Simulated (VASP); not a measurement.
Here is a VASP 6.6.1 calculation.

File INCAR:

```
ALGO = Normal
EDIFF = 1E-8
ENCUT = 400
GGA = PS
GGA_COMPAT = False
ISIF = 2
ISMEAR = -1
LASPH = True
LCHARG = False
LEFG = True
LREAL = False
LWAVE = False
NBANDS = 19
NELM = 120
PREC = Accurate
SIGMA = 0.08
```

The input KPOINTS:

```
k-points
0
Gamma
  13 13 7
```

The input POSCAR:

```
Zr
1.0
    3.1350382758      0.0000000000      0.0000000000
   -1.5675191379      2.7150227886      0.0000000000
    0.0000000000      0.0000000000      5.1470000000
Zr
2
Direct
    0.3333333333      0.6666666667      0.2500000000
    0.6666666667      0.3333333333      0.7500000000
```

Potentials or basis: VASP PAW PBE potentials, release 64 (Zr_sv).

Command:

```bash
$ cat potpaw_PBE.64/Zr_sv/POTCAR > POTCAR
$ mpirun -np 1 vasp_std > vasp.out
```

Problem. Estimate the band gap on the k mesh.

Solution. Zero (bands 12 and 13 overlap by 1.10 eV).

Problem. Estimate the pressure.

Solution. 2.3 GPa.

Electric field gradients, principal values (V/Å²):
```
atom    least   middle  greatest (by size)
1 Zr  -13.147  -13.147              26.294
2 Zr  -13.147  -13.147              26.294
```

Caveat: the cell differs from its parent crystal (equal xx and yy strain of -3 %); without QUAD_EFG the Cq values of the log hold for a quadrupole moment of 1 mb, not for the nuclei; the PAW data sets were made with another functional, which shifts forces and pressure a little.

Cost: the VASP run behind this (2 atoms in its input) took 41 s on one MPI rank of Intel Xeon 8481C. The host was shared, so the time is rough.
